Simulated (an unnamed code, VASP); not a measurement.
# In3Se in VASP and in the unnamed code

```
In Se
1.0
     5.14995    0.00000    0.00000
     0.00000    5.14995    0.00000
     0.00000    0.00000    3.64102
In Se
3 1
Direct
  0.00000 0.50000 0.50000
  0.50000 0.00000 0.50000
  0.50000 0.50000 0.00000
  0.00000 0.00000 0.00000
```

Alike in both runs: task single point; functional PBEsol; dispersion D3(BJ); k mesh 12 × 12 × 12; occupations gaussian, width 0.15 eV; no spin polarisation.

|  | VASP | unnamed code |
| --- | --- | --- |
| version | VASP 6.6.1 | unnamed code |
| potentials or method | VASP PAW PBE potentials, release 64 (In_d, Se) | scalar-relativistic, plane waves, PAW |
| plane-wave cutoff (eV) | 520 | 420 |
| valence electrons in the cell | 45 | 55 |

```tsv
	VASP	unnamed code	unnamed code less VASP
gap on the k mesh at the Fermi level (eV)	none	none	-
pressure (GPa)	-1.6	-1.6	-0.01
traceless stress, the component that is largest in VASP (GPa)	1.30	1.30	-0.001
```

VASP's potentials were made for PBE, not for PBEsol. A gap of «none» marks a metal or a gap that the smearing closes. VASP's potentials hold 45 valence electrons a cell and the unnamed code's 55, so a difference there can come from the potentials and not from the codes.

How long it took:

- unnamed code: 17 s of wall time on 1 thread of an Intel Xeon 6975P-C (Granite Rapids), started by `dft run input.yaml --threads 1 --pin off --max-ram 2560MiB --backend cpu --events-out ev --progress --plain --runs-dir out`.

Each time is that of a single run on a shared host, so it is rough. A time includes anything else that the run computed. The unnamed code was a development build.
